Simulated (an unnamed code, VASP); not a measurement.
# MnIn2O4 in VASP and in the unnamed code

Contents of POSCAR:

```
MnIn2O4
1.0
    0.0000000000      4.0252681100      0.0000000000
    4.0252681100      0.0000000000      0.0000000000
    2.0126340600      2.0126340600     -6.1442059600
Mn O In
1 4 2
Direct
    0.0000000000      0.0000000000      0.0000000000
    0.5000000000      0.0000000000      0.0000000000
    0.0000000000      0.5000000000      0.0000000000
    0.7500000000      0.2500000000      0.5000000000
    0.2500000000      0.7500000000      0.5000000000
    0.3529000000      0.3529000000      0.2942000000
    0.6471000000      0.6471000000      0.7058000000
```

Contents of INCAR.step1:

```
ALGO     = Normal         # electronic algorithm
EDIFF    = 1E-5           # SCF threshold, eV
ENCUT    = 770            # plane-wave cutoff, eV
GGA      = PE             # functional
GGA_COMPAT= False        
ISMEAR   = -1             # smearing method
LASPH    = True           # aspherical terms in the spheres
LCHARG   = False          # write CHGCAR
LREAL    = False          # projectors in reciprocal space
LWAVE    = True           # write WAVECAR
NBANDS   = 42             # bands
NELM     = 120            # most SCF steps
PREC     = Accurate       # precision mode
SIGMA    = 0.1            # smearing width, eV
```

Contents of INCAR.step2:

```
ALGO     = Normal         # electronic algorithm
EDIFF    = 1E-6           # SCF threshold, eV
ENCUT    = 770            # plane-wave cutoff, eV
GGA_COMPAT= False        
ISIF     = 2              # what is computed and relaxed
ISMEAR   = -1             # smearing method
ISTART   = 1            
LASPH    = True           # aspherical terms in the spheres
LCHARG   = False          # write CHGCAR
LMIXTAU  = True         
LREAL    = False          # projectors in reciprocal space
LWAVE    = False          # write WAVECAR
METAGGA  = R2SCAN         # meta-GGA
NBANDS   = 42             # bands
NELM     = 120            # most SCF steps
PREC     = Accurate       # precision mode
SIGMA    = 0.1            # smearing width, eV
```

File KPOINTS:

```
k-points
0
Gamma
  5 5 5
```

Input for the unnamed code:

```yaml
crystal:
  lattice:
    - [0.0, 4.02526811, 0.0]
    - [4.02526811, 0.0, 0.0]
    - [2.01263406, 2.01263406, -6.14420596]
  atoms:
    - { symbol: Mn, position: [0.0, 0.0, 0.0] }
    - { symbol: O, position: [0.5, 0.0, 0.0] }
    - { symbol: O, position: [0.0, 0.5, 0.0] }
    - { symbol: In, position: [0.3529, 0.3529, 0.2942] }
    - { symbol: In, position: [0.6471, 0.6471, 0.7058] }
    - { symbol: O, position: [0.75, 0.25, 0.5] }
    - { symbol: O, position: [0.25, 0.75, 0.5] }
kpoints:
  mp_grid: { grid: [5, 5, 5], shift: [0, 0, 0] }
magnetization:
  spin_polarized: false
scf:
  occupations: { method: fermi_dirac }
  lower_state_search: "off"
  max_iter: 200
hamiltonian:
  pseudopotentials: { kind: paw }
  xc: r2scan
basis:
  ecutwfc: 500
  fft_grid_basis: typed
output:
  forces: true
  stress: true
  eigenvalues: true
  bader: true
  populations: true
  elf: true
  write_potential: true
  volumetric_format: npy
  dos:
    e_range: [-12, 8]
    de: 0.05
    projected: { site_lists: { In: [In], Mn: [Mn], O: [O] } }
  write_density: true
checkpoint:
  read: saved_state
```

Alike in both runs: task single point; functional r2SCAN; k mesh 5 × 5 × 5; no spin polarisation.

|  | VASP | unnamed code |
| --- | --- | --- |
| version | VASP 6.6.1 | unnamed code |
| potentials or method | VASP PAW PBE potentials, release 64 (Mn_sv, O, In_d) | PAW plane waves |
| plane-wave cutoff (eV) | 770 | 500 |
| occupations | fermi-dirac, width 0.1 eV | fermi-dirac |
| valence electrons in the cell | 65 | 65 |

The unnamed code gave:

| Quantity | Value |
| --- | --- |
| pressure (GPa) | -25.4 |
| rms of the force components (eV/Å) | 0.850 |

**Question.** Which values does VASP return?

**Answer.** Pressure (GPa): -25.1; rms of the force components (eV/Å): 0.845.

VASP's potentials were made for PBE, not for r2SCAN.
